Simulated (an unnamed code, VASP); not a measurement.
Te in VASP and in the unnamed code

File INCAR:

```
PREC = Accurate ; ENCUT = 500
EDIFF = 1E-6 ; ISMEAR = -1
SIGMA = 0.1 ; LREAL = False
LASPH = True ; NELM = 120
ALGO = Normal ; ISIF = 2
LWAVE = False ; LCHARG = False
GGA = PE ; NBANDS = 13
GGA_COMPAT = False
```

KPOINTS

```
Automatic mesh
0
Gamma
  10 10 10
```

Contents of POSCAR:

```
Te
1.0
    0.0000000000      3.4944342433      3.4944342433
    3.4944342433      0.0000000000      3.4944342433
    3.4944342433      3.4944342433      0.0000000000
Te
2
Direct
   -0.1250000000     -0.1250000000     -0.1250000000
    0.1250000000      0.1250000000      0.1250000000
```

Input for the unnamed code:

```yaml
crystal:
  lattice:
    - [0.0, 3.4944342433, 3.4944342433]
    - [3.4944342433, 0.0, 3.4944342433]
    - [3.4944342433, 3.4944342433, 0.0]
  atoms:
    - { symbol: Te, position: [-0.125, -0.125, -0.125] }
    - { symbol: Te, position: [0.125, 0.125, 0.125] }
kpoints:
  mp_grid: { grid: [10, 10, 10] }
scf:
  occupations: { method: fermi_dirac, width: 0.1 }
hamiltonian:
  xc: pbe
  pseudopotentials: { kind: nc }
output:
  forces: true
  stress: true
  eigenvalues: true
```

Change from the starting cell: volume scaled by 0.92, norm-conserving files.

Alike in both runs: task single point; functional PBE; k mesh 10 × 10 × 10; occupations fermi-dirac, width 0.1 eV; no spin polarisation.

|  | VASP | unnamed code |
| --- | --- | --- |
| version | VASP 6.6.1 | unnamed code |
| potentials or method | VASP PAW PBE potentials, release 64 (Te) | scalar-relativistic |
| plane-wave cutoff (eV) | 500 | 1120 |
| valence electrons in the cell | 12 | 32 |

The unnamed code gave:

* pressure (GPa): 2.7

Q: Which values does VASP return?

A: Pressure (GPa): 2.6.

With one functional, cell and mesh, what is left measures potentials, basis and numerics. VASP's potentials hold 12 valence electrons a cell and the unnamed code's 32, so a difference there can come from the potentials and not from the codes.

Spin-orbit coupling is off throughout.

Time and hardware:

|  | VASP | unnamed code |
| --- | --- | --- |
| wall time | not given | 7.7 s |
| run on | 1 core | 1 thread |
| processor | Intel Xeon (Emerald Rapids) | Intel Xeon 6975P-C (Granite Rapids) |
| launch command | `mpirun -np 1 vasp_std > vasp.out` | `dft run input.yaml --threads 1 --pin off --max-ram 2048MiB --backend cpu --events-out ev --progress --plain --runs-dir out` |

Each run was timed once on a host shared with other jobs, which can slow it. A run may also have computed things that aren't shown. The unnamed code was a development build.
